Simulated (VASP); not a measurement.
# C (P1) in VASP: notebook

Runs on C. Level: PBE+D3(BJ). Tasks: single point.

All numbers are computed with VASP 6.6.1; they aren't measurements. Logs are shortened: lines on timing, memory, paths and dates and some standing lists are left out, and cuts for length are marked.

### 1 The cell of the first run

The typed cell holds 12 atoms: a = 2.465 Å, b = 2.465 Å, c = 20.606 Å, α = 90.00°, β = 90.00°, γ = 120.00°.

### 2 Single point, PBE+D3(BJ) (atom 1 (C) moved +0.037 Å towards its neighbour atom 1 (C) at 2.465 Å)

File INCAR:

```
SYSTEM = C
PREC = Accurate ; ENCUT = 520
EDIFF = 1E-6 ; ISMEAR = 0
SIGMA = 0.15 ; LREAL = .False.
LASPH = .True. ; NELM = 80
ALGO = Normal ; ISIF = 2
LWAVE = .False. ; LCHARG = .True.
GGA = PE ; IVDW = 12
LELF = .True. ; LVHAR = .True.
NBANDS = 36
```

File KPOINTS:

```
regular mesh
0
Gamma
  18 18 2
  0 0 0
```

File POSCAR:

```
C
1.0
    2.4648840281      0.0000000000      0.0000000000
   -1.2324420141      2.1346521857      0.0000000000
    0.0000000000      0.0000000000     20.6060947640
C
12
Direct
    0.6514529692      0.3181196358      0.9519899901
    0.6666666667      0.3333333333      0.4520101828
    0.6666666667      0.3333333333      0.7793231472
    0.6666666667      0.3333333333      0.2793433400
    0.0000000000      0.0000000000      0.6156666650
    0.3333333333      0.6666666667      0.2793231472
    0.0000000000      0.0000000000      0.1156666650
    0.6666666667      0.3333333333      0.6156666650
    0.3333333333      0.6666666667      0.7793433400
    0.3333333333      0.6666666667      0.1156666650
    0.3333333333      0.6666666667      0.4519899901
    0.3333333333      0.6666666667      0.9520101828
```

Potentials or basis: VASP PAW PBE potentials, release 64 (C).

Run with:

```sh
$ cat potpaw_PBE.64/C/POTCAR > POTCAR
$ mpirun -np 1 vasp_std > vasp.out
```

OUTCAR:

```text
SYSTEM = C
   PREC = Accurate
   ENCUT = 520
   EDIFF = 1E-6
   ISMEAR = 0
   LREAL = .False.
   LASPH = .True.
   NELM = 80
   ISIF = 2
   GGA = PE
   IVDW = 12
 IVDW          = 12

 ion  position               nearest neighbor table
   1  0.651  0.318  0.952-  12 1.39  12 1.42  12 1.46
   2  0.667  0.333  0.452-  11 1.42  11 1.42  11 1.42
   3  0.667  0.333  0.779-   9 1.42   9 1.42   9 1.42
   4  0.667  0.333  0.279-   6 1.42   6 1.42   6 1.42
   5  0.000  0.000  0.616-   8 1.42   8 1.42   8 1.42
   6  0.333  0.667  0.279-   4 1.42   4 1.42   4 1.42
   7  0.000  0.000  0.116-  10 1.42  10 1.42  10 1.42
   8  0.667  0.333  0.616-   5 1.42   5 1.42   5 1.42
   9  0.333  0.667  0.779-   3 1.42   3 1.42   3 1.42
  10  0.333  0.667  0.116-   7 1.42   7 1.42   7 1.42
  11  0.333  0.667  0.452-   2 1.42   2 1.42   2 1.42
  12  0.333  0.667  0.952-   1 1.39   1 1.42   1 1.46

  LATTYP: Found a hexagonal cell.
 ALAT       =     2.4648840281
 C/A-ratio  =     8.3598638026

  Lattice vectors:

 A1 = (   2.4648840281,   0.0000000000,   0.0000000000)
 A2 = (  -1.2324420141,   2.1346521857,   0.0000000000)
 A3 = (   0.0000000000,   0.0000000000,  20.6060947640)

Analysis of symmetry for initial positions (statically):
=====================================================================
 Subroutine PRICEL returns:
 Original cell was already a primitive cell.

 Routine SETGRP: Setting up the symmetry group for a
 hexagonal supercell.

 Subroutine GETGRP returns: Found  1 space group operations
 (whereof  1 operations were pure point group operations)
 out of a pool of 24 trial point group operations.

The static configuration has the point symmetry C_1 .

Analysis of symmetry for dynamics (positions and initial velocities):
=====================================================================
 Subroutine PRICEL returns:
 Original cell was already a primitive cell.

 Routine SETGRP: Setting up the symmetry group for a
 hexagonal supercell.

 Subroutine GETGRP returns: Found  1 space group operations
 (whereof  1 operations were pure point group operations)
 out of a pool of 24 trial point group operations.

The dynamic configuration has the point symmetry C_1 .

 Subroutine INISYM returns: Found  1 space group operations
 (whereof  1 operations are pure point group operations),
 and found     1 'primitive' translations
[... 123 lines left out ...]
   POTIM  = 0.5000    time-step for ionic-motion
   TEBEG  =    0.0;   TEEND  =   0.0 temperature during run
   PSTRESS=    0.0 pullay stress
   NELECT =      48.0000    total number of electrons
   NUPDOWN=      -1.0000    fix difference up-down
   EMIN   =  10.00;   EMAX   =-10.00  energy-range for DOS
   EFERMI =   0.00;   METHOD = LEGACY
   ISMEAR =     0;   SIGMA  =   0.15  broadening in eV -4-tet -1-fermi 0-gaus
   EFERMI_NEDOS =   21; number of points for ismear=-14 and -15
   IALGO  =     38    algorithm
   IMIX   =      4    mixing-type and parameters
     AMIX     =   0.40;   BMIX     =  1.00
     AMIX_MAG =   1.60;   BMIX_MAG =  1.00
  volume/ion in A,a.u.               =       9.04        60.97
  Fermi-wavevector in a.u.,A,eV,Ry     =   1.247715  2.357840 21.181459  1.556793
  Thomas-Fermi vector in A             =   2.381835
   LORBIT       =      0    0 simple, 1 ext, 2 COOP (PROOUT), +10 PAW based schemes
   GGA     = PE    functional components
   LHFCALC =     F    Hartree Fock is set to
   AEXX    =    0.0000 exact exchange contribution
   IVDW    =    12    specifies the selected vdW correction
   LEPSILON=     F    determine dielectric tensor
   LRPA    =     F    only Hartree local field effects (RPA)
 non-spin polarized calculation
 Gauss-broadening in eV      SIGMA  =   0.15
  energy-cutoff  :      520.00
  volume of cell :      108.42
 maximum number of plane-waves:      2962
   NGX =  9   NGY =  9   NGZ = 77

 number of electron      47.9999987 magnetization

 Free energy of the ion-electron system (eV)
  ---------------------------------------------------
  ext. energy  EPLUGINS =         0.00000000
  ---------------------------------------------------
  free energy    TOTEN  =      -110.51334877 eV

  energy without entropy =     -110.51103192  energy(sigma->0) =     -110.51219035

 E-fermi :   4.4766     XC(G=0): -10.1558

 val. band max:        4.4747673977   @ k =   0.3333   0.3333   0.0000
 cond. band min:       4.4811068886   @ k =   0.3333   0.3333   0.0000
 fundamental gap:      0.0063394908
 Fermi energy:         4.4766093101

 k-point     1 :       0.0000    0.0000    0.0000
  band No.  band energies     occupation
      1     -15.1555      2.00000
      2     -15.1101      2.00000
      3     -15.0782      2.00000
      4     -14.9841      2.00000
      5     -14.9482      2.00000
      6     -14.8992      2.00000
[... 925 lines left out ...]
     35      12.0341      0.00000
     36      12.1096      0.00000

 [... further k-points ...]

------------------------ aborting loop because EDIFF is reached ----------------------------------------

 Edisp (eV)   -1.82533

 E8    (eV) :    -0.5157

  FORCE on cell =-STRESS in cart. coord.  units (eV):
  Direction    XX          YY          ZZ          XY          YZ          ZX
  --------------------------------------------------------------------------------------
  -------------------------------------------------------------------------------------
  Total       0.17727     0.97295    -0.05352    -0.21075    -0.00506    -0.00225
  in kB       2.61957    14.37738    -0.79095    -3.11423    -0.07479    -0.03325
  external pressure =        5.40 kB  Pullay stress =        0.00 kB

 VOLUME and BASIS-vectors are now :
 -----------------------------------------------------------------------------
  energy-cutoff  :      520.00
  volume of cell :      108.42
      direct lattice vectors                 reciprocal lattice vectors
     2.464884028  0.000000000  0.000000000     0.405698600  0.234230196  0.000000000
    -1.232442014  2.134652186  0.000000000     0.000000000  0.468460392  0.000000000
     0.000000000  0.000000000 20.606094764     0.000000000  0.000000000  0.048529331

 POSITION                                       TOTAL-FORCE (eV/Angst)
 -----------------------------------------------------------------------------------
      1.21369      0.67907     19.61680         0.930868      1.793515      0.000096
      1.23244      0.71155      9.31416        -0.000005     -0.000008     -0.000459
      1.23244      0.71155     16.05881         0.008077      0.015339     -0.000473
      1.23244      0.71155      5.75618        -0.000067     -0.000131      0.000356
      0.00000      0.00000     12.68649        -0.000064     -0.000169     -0.000031
     -0.00000      1.42310      5.75576         0.000063      0.000117     -0.000267
      0.00000      0.00000      2.38344         0.000425      0.001911     -0.000146
      1.23244      0.71155     12.68649         0.000059      0.000111      0.000498
     -0.00000      1.42310     16.05922        -0.007711     -0.014672     -0.000097
     -0.00000      1.42310      2.38344        -0.000626     -0.002598      0.000963
     -0.00000      1.42310      9.31375        -0.000004     -0.000008     -0.000001
     -0.00000      1.42310     19.61721        -0.931015     -1.793406     -0.000439
 -----------------------------------------------------------------------------------
    total drift:                                0.000042      0.000103     -0.000053

  FREE ENERGIE OF THE ION-ELECTRON SYSTEM (eV)
  ---------------------------------------------------
  free  energy   TOTEN  =      -112.3386777639 eV

  energy  without entropy=     -112.3363609177  energy(sigma->0) =     -112.33751934
```

OSZICAR:

```text
N       E                     dE             d eps       ncg     rms          rms(c)
DAV:   1     0.177327969233E+03    0.17733E+03   -0.24210E+04 23616   0.124E+03
DAV:   2    -0.103429471343E+03   -0.28076E+03   -0.26505E+03 31080   0.264E+02
DAV:   3    -0.117455980378E+03   -0.14027E+02   -0.13906E+02 29228   0.569E+01
DAV:   4    -0.117674326443E+03   -0.21835E+00   -0.21793E+00 30076   0.811E+00
DAV:   5    -0.117680517775E+03   -0.61913E-02   -0.61875E-02 30284   0.130E+00    0.155E+01
DAV:   6    -0.112231292594E+03    0.54492E+01   -0.53418E+00 27956   0.931E+00    0.906E+00
DAV:   7    -0.110495881201E+03    0.17354E+01   -0.64472E+00 27952   0.103E+01    0.236E+00
DAV:   8    -0.110512701869E+03   -0.16821E-01   -0.24335E-01 27572   0.196E+00    0.198E-01
DAV:   9    -0.110512652664E+03    0.49206E-04   -0.53068E-03 30380   0.344E-01    0.102E-01
DAV:  10    -0.110513275117E+03   -0.62245E-03   -0.70557E-04 29052   0.127E-01    0.517E-02
DAV:  11    -0.110513347268E+03   -0.72151E-04   -0.79865E-05 30680   0.450E-02    0.117E-02
DAV:  12    -0.110513348283E+03   -0.10145E-05   -0.61169E-06 30468   0.152E-02    0.427E-03
DAV:  13    -0.110513348769E+03   -0.48616E-06   -0.13780E-06 23508   0.672E-03
   1 F= -.11233868E+03 E0= -.11233752E+03  d E =-.231685E-02
```

stdout:

```text
POSCAR found type information on POSCAR C
 POSCAR found :  1 types and      12 ions
 scaLAPACK will be used
 LDA part: xc-table for (Slater+PW92), standard interpolation
 POSCAR, INCAR and KPOINTS ok, starting setup
 FFT: planning ... GRIDC
 FFT: planning ... GRID_SOFT
 FFT: planning ... GRID
 WAVECAR not read
 entering main loop
```

It took 23 min on 1 thread of Intel Xeon Platinum 8259CL at 2.50GHz (Skylake/Cascade Lake), shared host; peak memory 0.82 GiB.

Results:

```yaml
Free_energy: -112.3387 eV
Pressure: 0.5 GPa
Largest_force: 2.021 eV/Å
Band_gap_on_the_k_mesh: zero (filled and empty bands touch)
Dispersion_energy_per_atom: -0.152 eV
```

Forces on the atoms (eV/Å):
```
C    0.931  1.794  0.000
C    0.000  0.000  0.000
C    0.008  0.015  0.000
C    0.000  0.000  0.000
C    0.000  0.000  0.000
C    0.000  0.000  0.000
C    0.000  0.002  0.000
C    0.000  0.000  0.000
C   -0.008 -0.015  0.000
C   -0.001 -0.003  0.001
C    0.000  0.000  0.000
C   -0.931 -1.793  0.000
```

Stress tensor (GPa, compression positive):
```
 0.26 -0.31  0.00
-0.31  1.44 -0.01
 0.00 -0.01 -0.08
```

Caveat: the cell differs from its parent crystal (atom 1 (C) moved +0.037 Å towards its neighbour atom 1 (C) at 2.465 Å); forces of over 1 eV/Å act on the atoms, so gaps and moduli don't describe the material at rest.

### 3 Single point, PBE+D3(BJ) (atom 1 (C) moved -0.100 Å towards its neighbour atom 1 (C) at 2.465 Å)

File INCAR:

```
  PREC = Accurate
  ENCUT = 520
  EDIFF = 1E-6
  ISMEAR = 0
  SIGMA = 0.15
  LREAL = F
  LASPH = T
  NELM = 100
  ALGO = Normal
  ISIF = 2
  LWAVE = F
  LCHARG = T
  GGA = PE
  IVDW = 12
  LELF = T
  LVHAR = T
  NBANDS = 36
```

File KPOINTS:

```
regular mesh
0
Gamma
  18 18 2
```

Changes to POSCAR since step 2:

```diff
@@ -8,3 +8,3 @@
 Direct
-    0.6514529692      0.3181196358      0.9519899901
+    0.7072365267      0.3739031934      0.9519899901
     0.6666666667      0.3333333333      0.4520101828
```

Potentials or basis: VASP PAW PBE potentials, release 64 (C).

Run with:

```sh
$ cat potpaw_PBE.64/C/POTCAR > POTCAR
$ mpirun -np 1 vasp_std > vasp.out
```

OUTCAR:

```text
PREC = Accurate
   ENCUT = 520
   EDIFF = 1E-6
   ISMEAR = 0
   LREAL = F
   LASPH = T
   NELM = 100
   ISIF = 2
   GGA = PE
   IVDW = 12
 IVDW          = 12

 ion  position               nearest neighbor table
   1  0.707  0.374  0.952-  12 1.34  12 1.43  12 1.51
   2  0.667  0.333  0.452-  11 1.42  11 1.42  11 1.42
   3  0.667  0.333  0.779-   9 1.42   9 1.42   9 1.42
   4  0.667  0.333  0.279-   6 1.42   6 1.42   6 1.42
   5  0.000  0.000  0.616-   8 1.42   8 1.42   8 1.42
[... 1169 lines left out ...]
  external pressure =       11.68 kB  Pullay stress =        0.00 kB

 VOLUME and BASIS-vectors are now :
 -----------------------------------------------------------------------------
  energy-cutoff  :      520.00
  volume of cell :      108.42
      direct lattice vectors                 reciprocal lattice vectors
     2.464884028  0.000000000  0.000000000     0.405698600  0.234230196  0.000000000
    -1.232442014  2.134652186  0.000000000     0.000000000  0.468460392  0.000000000
     0.000000000  0.000000000 20.606094764     0.000000000  0.000000000  0.048529331

 POSITION                                       TOTAL-FORCE (eV/Angst)
 -----------------------------------------------------------------------------------
      1.28244      0.79815     19.61680        -3.256231     -4.351823     -0.000506
      1.23244      0.71155      9.31416         0.000009      0.000021     -0.001027
      1.23244      0.71155     16.05881        -0.015877     -0.019355     -0.000921
      1.23244      0.71155      5.75618         0.000182      0.000234      0.000681
      0.00000      0.00000     12.68649         0.000375      0.000371     -0.000111
     -0.00000      1.42310      5.75576        -0.000200     -0.000269     -0.001226
      0.00000      0.00000      2.38344        -0.004296     -0.002418     -0.000281
      1.23244      0.71155     12.68649        -0.000277     -0.000324      0.001570
     -0.00000      1.42310     16.05922         0.014860      0.017684      0.000089
     -0.00000      1.42310      2.38344         0.006842      0.004103      0.003514
     -0.00000      1.42310      9.31375        -0.000012     -0.000014      0.000455
     -0.00000      1.42310     19.61721         3.254626      4.351791     -0.002237
 -----------------------------------------------------------------------------------
    total drift:                                0.000029      0.000022     -0.000226

  FREE ENERGIE OF THE ION-ELECTRON SYSTEM (eV)
  ---------------------------------------------------
  free  energy   TOTEN  =      -112.1067696436 eV

  energy  without entropy=     -112.1041931592  energy(sigma->0) =     -112.10548140
```

OSZICAR:

```text
N       E                     dE             d eps       ncg     rms          rms(c)
DAV:   1     0.177630989340E+03    0.17763E+03   -0.24213E+04 23616   0.124E+03
DAV:   2    -0.103222132287E+03   -0.28085E+03   -0.26522E+03 31092   0.264E+02
DAV:   3    -0.117276223462E+03   -0.14054E+02   -0.13931E+02 29412   0.571E+01
DAV:   4    -0.117494791804E+03   -0.21857E+00   -0.21815E+00 30140   0.811E+00
DAV:   5    -0.117500865663E+03   -0.60739E-02   -0.60702E-02 30164   0.129E+00    0.155E+01
DAV:   6    -0.112008572838E+03    0.54923E+01   -0.53904E+00 27808   0.939E+00    0.909E+00
DAV:   7    -0.110263682123E+03    0.17449E+01   -0.64990E+00 28176   0.104E+01    0.238E+00
DAV:   8    -0.110280600413E+03   -0.16918E-01   -0.24778E-01 27584   0.201E+00    0.203E-01
DAV:   9    -0.110280524616E+03    0.75797E-04   -0.57472E-03 30664   0.359E-01    0.103E-01
DAV:  10    -0.110281092004E+03   -0.56739E-03   -0.60330E-04 29236   0.120E-01    0.433E-02
DAV:  11    -0.110281224611E+03   -0.13261E-03   -0.14493E-04 29804   0.593E-02    0.124E-02
DAV:  12    -0.110281224918E+03   -0.30689E-06   -0.55662E-06 30360   0.150E-02
   1 F= -.11210677E+03 E0= -.11210548E+03  d E =-.257648E-02
```

stdout:

```text
POSCAR found type information on POSCAR C
 POSCAR found :  1 types and      12 ions
 scaLAPACK will be used
 LDA part: xc-table for (Slater+PW92), standard interpolation
 POSCAR, INCAR and KPOINTS ok, starting setup
 FFT: planning ... GRIDC
 FFT: planning ... GRID_SOFT
 FFT: planning ... GRID
 WAVECAR not read
 entering main loop
```

Wall time 9 min (1 thread of Intel Xeon 6975P-C (Granite Rapids), shared host); peak memory 0.82 GiB.

Results:

- Free energy: -112.1068 eV
- Pressure: 1.2 GPa
- Largest force: 5.435 eV/Å
- Band gap on the k mesh: zero (filled and empty bands touch)
- Dispersion energy per atom: -0.152 eV

Forces in eV/Å, atoms in the order of the input:
```
C   -3.256 -4.352 -0.001
C    0.000  0.000 -0.001
C   -0.016 -0.019 -0.001
C    0.000  0.000  0.001
C    0.000  0.000  0.000
C    0.000  0.000 -0.001
C   -0.004 -0.002  0.000
C    0.000  0.000  0.002
C    0.015  0.018  0.000
C    0.007  0.004  0.004
C    0.000  0.000  0.000
C    3.255  4.352 -0.002
```

Caveat: the cell differs from its parent crystal (atom 1 (C) moved -0.100 Å towards its neighbour atom 1 (C) at 2.465 Å); forces of over 1 eV/Å act on the atoms, so gaps and moduli don't describe the material at rest.
